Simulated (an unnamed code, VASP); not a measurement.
## One calculation of MoS2, two programs

File INCAR:

```
SYSTEM = MoS2
ALGO = Normal ; EDIFF = 1E-6
EDIFFG = -0.01 ; ENCUT = 600
GGA = PS ; IBRION = 2
ISIF = 3 ; ISMEAR = -1
LASPH = .True. ; LCHARG = .False.
LDAU = .True. ; LDAUJ = 0 0
LDAUL = 2 -1 ; LDAUPRINT = 1
LDAUTYPE = 2 ; LDAUU = 2 0
LMAXMIX = 4 ; LREAL = .False.
LWAVE = .False. ; NELM = 150
NSW = 60 ; PREC = Accurate
SIGMA = 0.05
```

The input KPOINTS:

```
k-points
0
Gamma
  10 10 2
  0 0 0
```

POSCAR

```
MoS2
1.0
    3.1841260822      0.0000000000      0.0000000000
   -1.5920630411      2.7575340760      0.0000000000
    0.0000000000      0.0000000000     17.3345999500
Mo S
1 2
Direct
    0.0000000000      0.0000000000      0.0000000000
    0.3333333333      0.6666666667      0.9105070200
    0.3333333333      0.6666666667      0.0894929800
```

File input.yaml:

```yaml
crystal:
  lattice:
    - [3.1841260822, 0.0, 0.0]
    - [-1.5920630411, 2.757534076, 0.0]
    - [0.0, 0.0, 17.33459995]
  atoms:
    - { symbol: Mo, position: [0.0, 0.0, 0.0] }
    - { symbol: S, position: [0.3333333333, 0.6666666667, 0.91050702] }
    - { symbol: S, position: [0.3333333333, 0.6666666667, 0.08949298] }
hamiltonian:
  xc: pbesol
  pseudopotentials: { kind: paw }
  hubbard: { sites: [{ species: Mo, l: d, u_eff: 2.0 }] }
kpoints:
  mp_grid: { grid: [10, 10, 2] }
scf:
  occupations: { method: fermi_dirac, width: 0.05 }
output:
  forces: true
  stress: true
  eigenvalues: true
relax:
  f_tol: 0.01
  max_steps: 40
  cell: { stress_tol: 0.05 }
```

Alike in both runs: task relaxation of cell and atoms; functional PBEsol; k mesh 10 × 10 × 2; occupations fermi-dirac, width 0.05 eV; no spin polarisation; Hubbard terms Mo d U = 2.0 eV.

|  | VASP | unnamed code |
| --- | --- | --- |
| version | VASP 6.6.1 | unnamed code |
| potentials or method | VASP PAW PBE potentials, release 64 (Mo_sv, S) | unnamed-code PAW |
| plane-wave cutoff (eV) | 600 | 420 |
| valence electrons in the cell | 26 | 26 |

VASP gave:

* gap on the k mesh at the Fermi level, each at its own relaxed structure (eV): 2.00
* relaxed volume (Å³/atom): 49.82
* relaxed length of the cell vector where the two differ most in proportion (Å): 17.408

Q: Estimate the unnamed code's values.

A: gap on the k mesh at the Fermi level, each at its own relaxed structure (eV): 1.98; relaxed volume (Å³/atom): 49.39; relaxed length of the cell vector where the two differ most in proportion (Å): 17.337.

VASP's potentials were made for PBE, not for PBEsol. The programs project onto different local orbitals, so the same U acts differently, and such runs can settle in different states.

Noted on the unnamed code's run: the plane-wave basis is chosen anew once the cell has moved, so the energies of steps on either side of that aren't comparable.

Cost of the runs:

- unnamed code: 19 s of wall time on 2 threads of an Arm Neoverse V1, started by `dft run input.yaml --threads 2 --pin off --max-ram 5632MiB --backend cpu --events-out ev --progress --plain --runs-dir out`.

Each run was timed once on a host shared with other jobs, which can slow it. The unnamed code's time covers its whole relaxation, of 4 steps. The unnamed code was a development build.
